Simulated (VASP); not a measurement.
Here is a VASP 6.6.1 calculation.

INCAR

```
ALGO = Normal
EDIFF = 1E-6
ENCUT = 600
GGA = PE
GGA_COMPAT = False
ISIF = 2
ISMEAR = 0
IVDW = 12
LASPH = True
LCHARG = False
LREAL = False
LWAVE = False
NBANDS = 15
NELM = 120
PREC = Accurate
SIGMA = 0.02
```

KPOINTS

```
k-points
0
Gamma
  6 6 4
```

The input POSCAR:

```
MgI2
1.0
    4.0342791900      0.0000000000      0.0000000000
   -2.0171395950      3.4937882645      0.0000000000
    0.0000000000      0.0000000000      6.5116231442
Mg I
1 2
Direct
    0.0000000000      0.0000000000      0.0000000000
    0.3333333333      0.6666666667      0.2572737386
    0.6666666667      0.3333333333      0.7427262614
```

Potentials or basis: VASP PAW PBE potentials, release 64 (Mg, I).

Launch:

```sh
$ cat potpaw_PBE.64/Mg/POTCAR potpaw_PBE.64/I/POTCAR > POTCAR
$ mpirun -np 1 vasp_std > vasp.out
```

**Question.** What does it give for the dispersion energy per atom?

**Answer.** -0.347 eV.

**Question.** What does it give for the pressure?

**Answer.** 2.1 GPa.

**Question.** Estimate the largest force.

**Answer.** 0.012 eV/Å.

**Question.** Estimate the band gap on the k mesh.

**Answer.** 3.38 eV (least direct gap 3.84 eV).

Forces in eV/Å, atoms in the order of the input:
```
Mg   0.000  0.000  0.000
I    0.000  0.000 -0.012
I    0.000  0.000  0.012
```

Caveat: spin-orbit coupling is left out, which moves the levels of the heavy elements. A k mesh can miss the band edges.

The PBE+D3(BJ) single point behind this (3 atoms in its input) needed 34 s (wall time) on one MPI rank of Intel Xeon 8481C. The host was shared with other jobs, which can slow a run.
